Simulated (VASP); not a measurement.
# PbSeS in VASP: a series of runs

The runs below take PbSeS through single point, with LDA, PBEsol.

Program: VASP 6.6.1. These are calculated values, not measurements. Logs are shortened: lines on timing, memory, paths and dates and some standing lists are left out, and cuts for length are marked.

## (1) The cell of the first run

The cell holds a slab with vacuum, 3 atoms: a = 3.700 Å, b = 3.700 Å, c = 30.603 Å, α = 90.00°, β = 90.00°, γ = 120.00°.

## (2) Single point, LDA

File INCAR:

```
PREC = Accurate ; ENCUT = 520
EDIFF = 1E-6 ; ISMEAR = -1
SIGMA = 0.02 ; LREAL = F
LASPH = T ; NELM = 100
ALGO = Normal ; ISIF = 2
LWAVE = F ; LCHARG = F
LDIPOL = T ; IDIPOL = 3
DIPOL = 0.5 0.5 0.294 ; GGA = CA
NBANDS = 20
```

File KPOINTS:

```
regular mesh
0
Gamma
  12 12 1
```

File POSCAR:

```
PbSeS
1.0
    3.6999398407      0.0000000000      0.0000000000
   -1.8499699203      3.2042418945      0.0000000000
    0.0000000000      0.0000000000     30.6034323592
Pb S Se
1 1 1
Direct
    0.3333333333      0.6666666667      0.2971199831
    0.6666666667      0.3333333333      0.3499475102
    0.6666666667      0.3333333333      0.2351864867
```

Potentials or basis: VASP PAW LDA potentials, release 64 (Pb_d, S, Se).

The run is started by

```sh
> cat potpaw_LDA.64/Pb_d/POTCAR potpaw_LDA.64/S/POTCAR potpaw_LDA.64/Se/POTCAR > POTCAR
> mpirun -np 1 vasp_std > vasp.out
```

OUTCAR:

```text
PREC = Accurate
   ENCUT = 520
   EDIFF = 1E-6
   ISMEAR = -1
   LREAL = F
   LASPH = T
   NELM = 100
   ISIF = 2
   GGA = CA

 ion  position               nearest neighbor table
   1  0.333  0.667  0.297-   2 2.68   2 2.68   2 2.68   3 2.86   3 2.86   3 2.86
   2  0.667  0.333  0.350-   1 2.68   1 2.68   1 2.68
   3  0.667  0.333  0.235-   1 2.86   1 2.86   1 2.86

  LATTYP: Found a hexagonal cell.
 ALAT       =     3.6999398407
 C/A-ratio  =     8.2713324207

  Lattice vectors:

 A1 = (   3.6999398407,   0.0000000000,   0.0000000000)
 A2 = (  -1.8499699203,   3.2042418945,   0.0000000000)
 A3 = (   0.0000000000,   0.0000000000,  30.6034323592)

Analysis of symmetry for initial positions (statically):
=====================================================================
 Subroutine PRICEL returns:
 Original cell was already a primitive cell.

 Routine SETGRP: Setting up the symmetry group for a
 hexagonal supercell.

 Subroutine GETGRP returns: Found  6 space group operations
 (whereof  6 operations were pure point group operations)
 out of a pool of 24 trial point group operations.

The static configuration has the point symmetry C_3v.

Analysis of symmetry for dynamics (positions and initial velocities):
=====================================================================
 Subroutine PRICEL returns:
 Original cell was already a primitive cell.

 Routine SETGRP: Setting up the symmetry group for a
 hexagonal supercell.

 Subroutine GETGRP returns: Found  6 space group operations
 (whereof  6 operations were pure point group operations)
 out of a pool of 24 trial point group operations.

The dynamic configuration has the point symmetry C_3v.

 Subroutine INISYM returns: Found  6 space group operations
 (whereof  6 operations are pure point group operations),
 and found     1 'primitive' translations

----------------------------------------------------------------------------------------

                                     Primitive cell

  volume of cell :     362.8191

  direct lattice vectors                    reciprocal lattice vectors
     3.699939841  0.000000000  0.000000000     0.270274665  0.156043150  0.000000000
    -1.849969920  3.204241894  0.000000000     0.000000000  0.312086301  0.000000000
     0.000000000  0.000000000 30.603432359     0.000000000  0.000000000  0.032676073
[... 82 lines left out ...]
   EDIFFG = 0.1E-04   stopping-criterion for IOM
   NSW    =      0    number of steps for IOM
   IBRION =     -1    ionic relax: 0-MD 1-quasi-New 2-CG
   NFREE  =      0    steps in history (QN), initial steepest desc. (CG)
   ISIF   =      2    stress and relaxation
   ISYM   =      2    0-nonsym 1-usesym 2-fastsym
   POTIM  = 0.5000    time-step for ionic-motion
   TEBEG  =    0.0;   TEEND  =   0.0 temperature during run
   PSTRESS=    0.0 pullay stress
   NELECT =      26.0000    total number of electrons
   NUPDOWN=      -1.0000    fix difference up-down
   EMIN   =  10.00;   EMAX   =-10.00  energy-range for DOS
   EFERMI =   0.00;   METHOD = LEGACY
   ISMEAR =    -1;   SIGMA  =   0.02  broadening in eV -4-tet -1-fermi 0-gaus
   EFERMI_NEDOS =   21; number of points for ismear=-14 and -15
   IALGO  =     38    algorithm
   IMIX   =      4    mixing-type and parameters
     AMIX     =   0.40;   BMIX     =  1.00
     AMIX_MAG =   1.60;   BMIX_MAG =  1.00
  volume/ion in A,a.u.               =     120.94       816.14
  Fermi-wavevector in a.u.,A,eV,Ry     =   0.679990  1.284995  6.291151  0.462387
  Thomas-Fermi vector in A             =   1.758349
   LORBIT       =      0    0 simple, 1 ext, 2 COOP (PROOUT), +10 PAW based schemes
   GGA     = CA    functional components
   LHFCALC =     F    Hartree Fock is set to
   AEXX    =    0.0000 exact exchange contribution
   IVDW    =     0    specifies the selected vdW correction
   LEPSILON=     F    determine dielectric tensor
   LRPA    =     F    only Hartree local field effects (RPA)
 non-spin polarized calculation
  energy-cutoff  :      520.00
  volume of cell :      362.82
 maximum number of plane-waves:      9826
 NGX is ok and might be reduce to    28
   NGX = 13   NGY = 13   NGZ =113

 dipolmoment           0.000000      0.000000     -0.035573 electrons x Angstroem

 number of electron      25.9999995 magnetization

 dipolmoment           0.000000      0.000000      0.018378 electrons x Angstroem

 Free energy of the ion-electron system (eV)
  ---------------------------------------------------
  ext. energy  EPLUGINS =         0.00000000
  ---------------------------------------------------
  free energy    TOTEN  =       -12.26212242 eV

  energy without entropy =      -12.26068739  energy(sigma->0) =      -12.26140490

 E-fermi :  -4.0534     XC(G=0):  -2.4367

 val. band max:       -4.0980398569   @ k =   0.4167   0.0833   0.0000
 cond. band min:      -3.9758739742   @ k =   0.1667   0.0000   0.0000
 fundamental gap:      0.1221658827
 Fermi energy:        -4.0534224334

 k-point     1 :       0.0000    0.0000    0.0000
  band No.  band energies     occupation
      1     -20.7520      2.00000
      2     -20.7520      2.00000
      3     -20.6693      2.00000
      4     -20.6031      2.00000
      5     -20.6031      2.00000
      6     -17.9054      2.00000
[... 426 lines left out ...]
     19       4.5791      0.00000
     20       4.6798      0.00000

------------------------ aborting loop because EDIFF is reached ----------------------------------------

 vacuum level on the upper side and lower side of the slab       (xc-potential included)         0.131        -0.145

  FORCE on cell =-STRESS in cart. coord.  units (eV):
  Direction    XX          YY          ZZ          XY          YZ          ZX
  --------------------------------------------------------------------------------------
  -------------------------------------------------------------------------------------
  Total        0.0129039      0.0129039     -0.0045937      0.0000000      0.0000000      0.0000000
  in kB        0.0569824      0.0569824     -0.0202853      0.0000000      0.0000000      0.0000000
  external PRESSURE =       0.0312265 kB  Pullay stress =       0.0000000 kB

 VOLUME and BASIS-vectors are now :
 -----------------------------------------------------------------------------
  energy-cutoff  :      520.00
  volume of cell :      362.82
      direct lattice vectors                 reciprocal lattice vectors
     3.699939841  0.000000000  0.000000000     0.270274665  0.156043150  0.000000000
    -1.849969920  3.204241894  0.000000000     0.000000000  0.312086301  0.000000000
     0.000000000  0.000000000 30.603432359     0.000000000  0.000000000  0.032676073

 POSITION                                       TOTAL-FORCE (eV/Angst)
 -----------------------------------------------------------------------------------
     -0.00000      2.13616      9.09289        -0.000000      0.000000      0.007459
      1.84997      1.06808     10.70959        -0.000000      0.000000      0.001116
      1.84997      1.06808      7.19751         0.000000     -0.000000     -0.008576
 -----------------------------------------------------------------------------------
    total drift:                               -0.000000      0.000000      0.000164

  FREE ENERGIE OF THE ION-ELECTRON SYSTEM (eV)
  ---------------------------------------------------
  free  energy   TOTEN  =       -12.2621224215 eV

  energy  without entropy=      -12.2606873865  energy(sigma->0) =      -12.26140490

 vacuum level on the upper side and lower side of the slab         2.350         2.069
```

OSZICAR:

```text
N       E                     dE             d eps       ncg     rms          rms(c)
DAV:   1     0.211426416030E+03    0.21143E+03   -0.95738E+03   872   0.939E+02
DAV:   2     0.123404641052E+02   -0.19909E+03   -0.19411E+03  1028   0.243E+02
DAV:   3    -0.117934533112E+02   -0.24134E+02   -0.23910E+02   968   0.965E+01
[... 14 lines left out ...]
DAV:  18    -0.122621085396E+02   -0.37708E-05   -0.26906E-07   772   0.532E-03    0.306E-03
DAV:  19    -0.122621146539E+02   -0.61143E-05   -0.14930E-07   744   0.328E-03    0.226E-03
DAV:  20    -0.122621202161E+02   -0.55622E-05   -0.13095E-07   764   0.149E-03    0.129E-03
DAV:  21    -0.122621216804E+02   -0.14643E-05   -0.30100E-08   780   0.903E-04    0.825E-04
DAV:  22    -0.122621224215E+02   -0.74105E-06   -0.34629E-08   696   0.107E-03
   1 F= -.12262122E+02 E0= -.12261405E+02  d E =-.143503E-02
```

Run time: 1.9 min. Hardware: 1 thread of Intel Xeon 6975P-C (Granite Rapids), shared host; peak memory 0.44 GiB.

What came out:

```
Free energy            : -12.2621 eV
Largest force          : 0.009 eV/Å
Band gap on the k mesh : zero (band 13 reaches -3.75 eV, above the bottom of band 14 at -4.34 eV)
```

Forces on the atoms (eV/Å):
```
Pb   0.000  0.000  0.007
S    0.000  0.000  0.001
Se   0.000  0.000 -0.009
```

Levels at points of the mesh, in eV from the Fermi level:
| k point | band 9 | band 10 | band 11 | band 12 | band 13 | band 14 | band 15 | band 16 | band 17 | band 18 |
| --- | --- | --- | --- | --- | --- | --- | --- | --- | --- | --- |
| (0.00, 0.00, 0.00) | -1.82 | -0.69 | -0.69 | 0.28 | 0.31 | 0.31 | 4.04 | 5.11 | 5.11 | 5.71 |
| (0.50, 0.00, 0.00) | -3.89 | -3.71 | -2.03 | -0.55 | -0.41 | -0.29 | 2.71 | 4.48 | 5.31 | 7.04 |

Caveat: spin-orbit coupling is left out, which moves the levels of the heavy elements.

## (3) Single point, PBEsol

This run uses another cell than the first one, of 123.61 Å³/atom, 1.022 times its volume.

File INCAR:

```
  PREC = Accurate
  ENCUT = 520
  EDIFF = 1E-6
  ISMEAR = -1
  SIGMA = 0.02
  LREAL = False
  LASPH = True
  NELM = 80
  ALGO = Normal
  ISIF = 2
  LWAVE = False
  LCHARG = True
  LDIPOL = True
  IDIPOL = 3
  DIPOL = 0.5 0.5 0.294
  GGA = PS
  LELF = True
  LVHAR = True
  LVACPOTAV = True
  NBANDS = 20
```

File KPOINTS:

```
Automatic mesh
0
Gamma
  12 12 1
```

File POSCAR:

```
PbSeS
1.0
    3.7404948720      0.0000000000      0.0000000000
   -1.8702474360      3.2393635819      0.0000000000
    0.0000000000      0.0000000000     30.6034323592
Pb S Se
1 1 1
Direct
    0.3333333333      0.6666666667      0.2971285801
    0.6666666667      0.3333333333      0.3502015724
    0.6666666667      0.3333333333      0.2349238275
```

Potentials or basis: VASP PAW PBE potentials, release 64 (Pb_d, S, Se).

The run is started by

```sh
> cat potpaw_PBE.64/Pb_d/POTCAR potpaw_PBE.64/S/POTCAR potpaw_PBE.64/Se/POTCAR > POTCAR
> mpirun -np 1 vasp_std > vasp.out
```

Run time: 2.3 min. Hardware: 1 thread of Intel Xeon 6975P-C (Granite Rapids), shared host; peak memory 0.55 GiB.

Results (log left out):

- Free energy: -11.5116 eV
- Largest force: 0.020 eV/Å
- Band gap on the k mesh: zero (band 13 reaches -3.71 eV, above the bottom of band 14 at -4.25 eV)

Forces on the atoms (eV/Å):
```
Pb   0.000  0.000  0.020
S    0.000  0.000 -0.004
Se   0.000  0.000 -0.015
```

Levels at points of the mesh, in eV from the Fermi level:
```
           k point  band 10  band 11  band 12  band 13  band 14  band 15  band 16  band 17
(0.00, 0.00, 0.00)    -0.71    -0.71     0.26     0.27     0.27     4.01     5.06     5.06
(0.50, 0.00, 0.00)    -3.62    -1.98    -0.52    -0.42    -0.27     2.75     4.51     5.28
```

Caveat: the PAW data sets were made with another functional, which shifts forces and pressure a little; spin-orbit coupling is left out, which moves the levels of the heavy elements.
